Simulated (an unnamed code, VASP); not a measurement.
# Ba: VASP beside the unnamed code

Contents of INCAR:

```
PREC = Accurate
ENCUT = 520
EDIFF = 1E-6
ISMEAR = -1
SIGMA = 0.1
LREAL = False
LASPH = True
NELM = 60
ALGO = Normal
ISIF = 2
LWAVE = False
LCHARG = False
GGA = PE
NBANDS = 11
```

The input KPOINTS:

```
Automatic mesh
0
Gamma
  14 14 14
```

Contents of POSCAR:

```
Ba
1.0
    0.0000000000      3.2999150930      3.2999150930
    3.2999150930      0.0000000000      3.2999150930
    3.2999150930      3.2999150930      0.0000000000
Ba
1
Direct
    0.0000000000      0.0000000000      0.0000000000
```

Input for the unnamed code:

```yaml
crystal:
  lattice:
    - [0.0, 3.299915093, 3.299915093]
    - [3.299915093, 0.0, 3.299915093]
    - [3.299915093, 3.299915093, 0.0]
  atoms:
    - { symbol: Ba, position: [0.0, 0.0, 0.0] }
hamiltonian:
  xc: pbe
  pseudopotentials:
    kind: paw
    paw:
      Ba: "pseudopotentials/Ba.paw"
basis:
  ecutwfc: 420
  fft_grid_basis: typed
kpoints:
  mp_grid: { grid: [14, 14, 14], shift: [0, 0, 0] }
magnetization:
  spin_polarized: false
scf:
  occupations: { method: fermi_dirac, width: 0.1 }
output:
  stress: true
```

Alike in both runs: task single point; functional PBE; k mesh 14 × 14 × 14; occupations fermi-dirac, width 0.1 eV; no spin polarisation.

|  | VASP | unnamed code |
| --- | --- | --- |
| version | VASP 6.6.1 | unnamed code |
| potentials or method | VASP PAW PBE potentials, release 64 (Ba_sv) | plane waves (420 eV) with PAW, scalar-relativistic |
| plane-wave cutoff (eV) | 520 | 420 |
| valence electrons in the cell | 10 | 10 |

```tsv
	VASP	unnamed code	unnamed code less VASP
pressure (GPa)	-0.8	-0.8	-0.03
```

Neither program's run includes spin-orbit coupling.
